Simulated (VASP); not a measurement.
A run of VASP 6.6.1:

Contents of INCAR:

```
PREC     = Accurate       # precision mode
ENCUT    = 520            # plane-wave cutoff, eV
EDIFF    = 1E-8           # SCF threshold, eV
ISMEAR   = -1             # smearing method
SIGMA    = 0.02           # smearing width, eV
LREAL    = F              # projectors in reciprocal space
LASPH    = T              # aspherical terms in the spheres
NELM     = 120            # most SCF steps
ALGO     = Normal         # electronic algorithm
ISIF     = 2              # what is computed and relaxed
LWAVE    = F              # write WAVECAR
LCHARG   = F              # write CHGCAR
GGA      = PE             # functional
IVDW     = 13             # dispersion correction
LEFG     = T            
NBANDS   = 44             # bands
GGA_COMPAT= F
```

File KPOINTS:

```
Automatic mesh
0
Gamma
  4 4 4
```

POSCAR

```
CO2
1.0
    5.6240000000      0.0000000000      0.0000000000
    0.0000000000      5.6240000000      0.0000000000
    0.0000000000      0.0000000000      5.6240000000
C O
4 8
Direct
    0.0000000000      0.0000000000      0.0000000000
    0.5000000000      0.0000000000      0.5000000000
    0.5000000000      0.5000000000      0.0000000000
    0.0000000000      0.5000000000      0.5000000000
    0.1185000000      0.1185000000      0.1185000000
    0.3815000000      0.8815000000      0.6185000000
    0.6185000000      0.3815000000      0.8815000000
    0.8815000000      0.6185000000      0.3815000000
    0.8815000000      0.8815000000      0.8815000000
    0.6185000000      0.1185000000      0.3815000000
    0.3815000000      0.6185000000      0.1185000000
    0.1185000000      0.3815000000      0.6185000000
```

Potentials or basis: VASP PAW PBE potentials, release 64 (C, O).

Command:

```bash
$ cat potpaw_PBE.64/C/POTCAR potpaw_PBE.64/O/POTCAR > POTCAR
$ mpirun -np 1 vasp_std > vasp.out
```

Hardware: 1 thread of Intel(R) Xeon(R) Processor (Emerald Rapids), on a shared host.

Problem. How long does it take, and how much memory?

Solution. Run time: 84 s on 1 thread of Intel(R) Xeon(R) Processor (Emerald Rapids), with other jobs on the host, peak memory 0.26 GiB. Counts: scf iterations 15, k points 11.
